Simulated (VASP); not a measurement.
A run of VASP 6.6.1:

INCAR

```
PREC = Accurate
ENCUT = 420
EDIFF = 1E-6
ISMEAR = 0
SIGMA = 0.04
LREAL = False
LASPH = True
NELM = 120
ALGO = Normal
ISIF = 2
LWAVE = False
LCHARG = False
LDIPOL = True
IDIPOL = 3
DIPOL = 0.5 0.5 0.644
GGA = PS
IVDW = 12
NBANDS = 11
GGA_COMPAT = False
NELMDL = -8
```

Contents of KPOINTS:

```
regular mesh
0
Gamma
  12 12 1
```

POSCAR

```
BP
1.0
    3.1594430620      0.0000000000      0.0000000000
   -1.5797215310      2.7361579535      0.0000000000
    0.0000000000      0.0000000000     21.3400000000
B P
1 1
Direct
    0.3333333333      0.6666666667      0.6449230373
    0.0000000000      0.0000000000      0.6435854923
```

Potentials or basis: VASP PAW PBE potentials, release 64 (B, P).

Run with:

```sh
$ cat potpaw_PBE.64/B/POTCAR potpaw_PBE.64/P/POTCAR > POTCAR
$ mpirun -np 1 vasp_std > vasp.out
```

Hardware: 1 thread of Intel Xeon 8481C, on a shared host.

Question: How long does it take, and how much memory?

Answer: Wall time 36 s on 1 thread of Intel Xeon 8481C, on a shared host, peak memory 0.28 GiB. Counts: scf iterations 23, k points 19.
